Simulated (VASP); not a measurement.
A run of VASP 6.6.1:

Contents of INCAR:

```
  ALGO = Normal
  EDIFF = 1E-7
  EDIFFG = -0.01
  ENCUT = 600
  GGA = PE
  IBRION = 2
  ISIF = 3
  ISMEAR = 0
  LASPH = True
  LCHARG = False
  LREAL = False
  LWAVE = False
  NELM = 80
  NSW = 100
  PREC = Accurate
  SIGMA = 0.1
```

Contents of KPOINTS:

```
k-points
0
Gamma
  18 18 8
```

Contents of POSCAR:

```
Si3C
1.0
    2.6511745145      0.0000000000      0.0000000000
    0.0000000000      2.6511745145      0.0000000000
    0.0000000000      0.0000000000      7.1068134324
Si C
3 1
Direct
    0.0000000000      0.0000000000      0.0000000000
    0.5000000000      0.5000000000      0.3318094056
    0.5000000000      0.5000000000      0.6681905944
    0.0000000000      0.0000000000      0.5000000000
```

Potentials or basis: VASP PAW PBE potentials, release 64 (Si, C).

Run with:

```sh
$ cat potpaw_PBE.64/Si/POTCAR potpaw_PBE.64/C/POTCAR > POTCAR
$ mpirun -np 1 vasp_std > vasp.out
```

Hardware: 1 thread of Intel(R) Xeon(R) 6975P-C (Granite Rapids), on a shared host.

How long does it take, and how much memory?

Wall time 15 min on 1 thread of Intel(R) Xeon(R) 6975P-C (Granite Rapids), on a shared host, peak memory 0.35 GiB. Counts: scf iterations 167, k points 275, ion steps 22.
